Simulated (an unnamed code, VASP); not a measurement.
AlCu: VASP beside the unnamed code

```
Al Cu
1.0
     2.92377    0.00000    0.00000
     0.00000    2.92377    0.00000
     0.00000    0.00000    2.92377
Al Cu
1 1
Cartesian
  0.0000 0.0000 0.0000
  1.4619 1.4619 1.4619
```

Alike in both runs: functional LDA; k mesh 14 × 14 × 14; occupations gaussian, width 0.1 eV; no spin polarisation.

The unnamed code relaxed the structure, and its values are those at the end. VASP's run is a single point on that final structure, the one shown.

```csv
,VASP,unnamed code
version,VASP 6.6.1,unnamed code
potentials or method,"VASP PAW LDA potentials, release 64 (Al, Cu_sv_GW)","scalar-relativistic, plane waves, PAW"
plane-wave cutoff (eV),820,420
valence electrons in the cell,22,22
```

```csv
,VASP,unnamed code,unnamed code less VASP
gap on the k mesh at the Fermi level (eV),none,none,-
pressure (GPa),-0.2,0.0,+0.21
```

LDA's correlation is that of Perdew and Zunger in VASP and of Perdew and Wang (1992) in the unnamed code. A gap of «none» marks a metal or a gap that the smearing closes.

How long it took:

|  | VASP | unnamed code |
| --- | --- | --- |
| wall time | not given | 22 s |
| run on | 1 core | 1 thread |
| processor | Intel Xeon 6975P-C (Granite Rapids) | Intel Xeon at 2.7 GHz |
| launch command | `mpirun -np 1 vasp_std > vasp.out` | `dft run input.yaml --threads 1 --pin off --max-ram 2560MiB --backend cpu --events-out ev --progress --plain --runs-dir out` |

Each run was timed once on a shared host, so it is rough. The unnamed code's time covers its whole relaxation, of 5 steps. The unnamed code was a development build.
